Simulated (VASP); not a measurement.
Set up this calculation in VASP 6.6.1, as the native input.

```yaml
Task: single point
Functional: PBE
Potentials_or_basis: VASP PAW PBE potentials, release 64 (Pa, S)
Cutoff: 520 eV
k_mesh: 10 × 10 × 10
Occupations: gaussian, width 0.05 eV
Spin: collinear spin
Starting_moments: "[2.0, 0.0] μB"
Dipole_correction: no
Further_INCAR_settings: ALGO = Normal; EDIFF = 1e-06; NBANDS = 20
```

The structure of PaS lies in POSCAR:

```
PaS
1.0
    0.0000000000      2.8811451167      2.8811451167
    2.8811451167      0.0000000000      2.8811451167
    2.8811451167      2.8811451167      0.0000000000
Pa S
1 1
Direct
    0.5000000000      0.5000000000      0.5000000000
    0.0000000000      0.0000000000      0.0000000000
```

One way to write it, as run:

INCAR

```
SYSTEM = PaS
PREC     = Accurate       ! precision mode
ENCUT    = 520            ! plane-wave cutoff, eV
EDIFF    = 1E-6           ! SCF threshold, eV
ISMEAR   = 0              ! smearing method
SIGMA    = 0.05           ! smearing width, eV
LREAL    = .False.        ! projectors in reciprocal space
LASPH    = .True.         ! aspherical terms in the spheres
NELM     = 150            ! most SCF steps
ALGO     = Normal         ! electronic algorithm
ISIF     = 2              ! what is computed and relaxed
LWAVE    = .False.        ! write WAVECAR
LCHARG   = .False.        ! write CHGCAR
ISPIN    = 2              ! spin polarisation
MAGMOM   = 2 0            ! initial moments
LORBIT   = 11             ! projections on sites
LMAXMIX  = 6              ! l up to which the mixer works
GGA      = PE             ! functional
NBANDS   = 20             ! bands
```

KPOINTS

```
regular mesh
0
Gamma
  10 10 10
  0 0 0
```

Potentials or basis: VASP PAW PBE potentials, release 64 (Pa, S).

Run with:

```bash
$ cat potpaw_PBE.64/Pa/POTCAR potpaw_PBE.64/S/POTCAR > POTCAR
$ mpirun -np 1 vasp_std > vasp.out
```

Results of the run:

```json
{
 "Pressure": "-13.1 GPa",
 "Net moment": "0.79 μB per cell",
 "Site moments": "Pa +0.67; S -0.03 μB",
 "Valence electrons inside the program's atomic spheres": "Pa 10.48; S 3.70"
}
```

Caveat: the cell stands under tension.

It took 50 s on 1 thread of Intel(R) Xeon(R) 6975P-C (Granite Rapids) (shared host), peak memory 0.24 GiB.
